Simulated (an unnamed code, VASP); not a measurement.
**HfO2: VASP beside the unnamed code**

```
Hf O
1.0
     5.16547    0.00000    0.00000
     0.00000    5.04451    0.00000
     0.00000    0.00000    5.04448
Hf O
4 8
Cartesian
  0.0000 1.2611 0.9430
  5.1655 3.7834 3.4653
  2.5827 3.7834 0.9430
  2.5828 1.2611 3.4653
  1.0340 0.0000 4.7263
  4.1315 5.0445 2.2041
  3.6167 5.0445 4.7263
  1.5488 0.0000 2.2041
  1.0340 2.5223 2.2041
  4.1315 2.5222 4.7263
  3.6167 2.5222 2.2041
  1.5487 2.5223 4.7263
```

Alike in both runs: functional PBEsol; k mesh 4 × 4 × 4; no spin polarisation.

The unnamed code relaxed the structure, and its values are those at the end. VASP's run is a single point on that final structure, the one shown.

|  | VASP | unnamed code |
| --- | --- | --- |
| version | VASP 6.6.1 | unnamed code |
| potentials or method | VASP PAW PBE potentials, release 64 (Hf_pv, O) | scalar-relativistic, plane waves, PAW |
| plane-wave cutoff (eV) | 600 | 600 |
| occupations | gaussian, width 0.01 eV | fixed |
| valence electrons in the cell | 88 | 152 |

|  | VASP | unnamed code | unnamed code less VASP |
| --- | --- | --- | --- |
| gap on the k mesh at the Fermi level (eV) | 4.57 | 4.57 | -0.001 |
| least direct gap on the mesh (eV) | 4.65 | 4.65 | +0.001 |
| pressure (GPa) | -3.5 | 0.0 | +3.47 |
| rms of the force components (eV/Å) | 0.015 | 0.000 | -0.0146 |

VASP's potentials were made for PBE, not for PBEsol. VASP's potentials hold 88 valence electrons a cell and the unnamed code's 152, so a difference there can come from the potentials and not from the codes.

Neither program's run includes spin-orbit coupling.

Run times:

- unnamed code: 268 s of wall time on 4 threads of an Arm Neoverse N1, started by `dft run input.yaml --threads 4 --pin off --max-ram 8192MiB --backend cpu --events-out ev --progress --plain --runs-dir out`.

Each run was timed once on a shared host, so it is rough. The unnamed code's time covers its whole relaxation, of 8 steps. The unnamed code was a development build. These times show the scale of the cost.
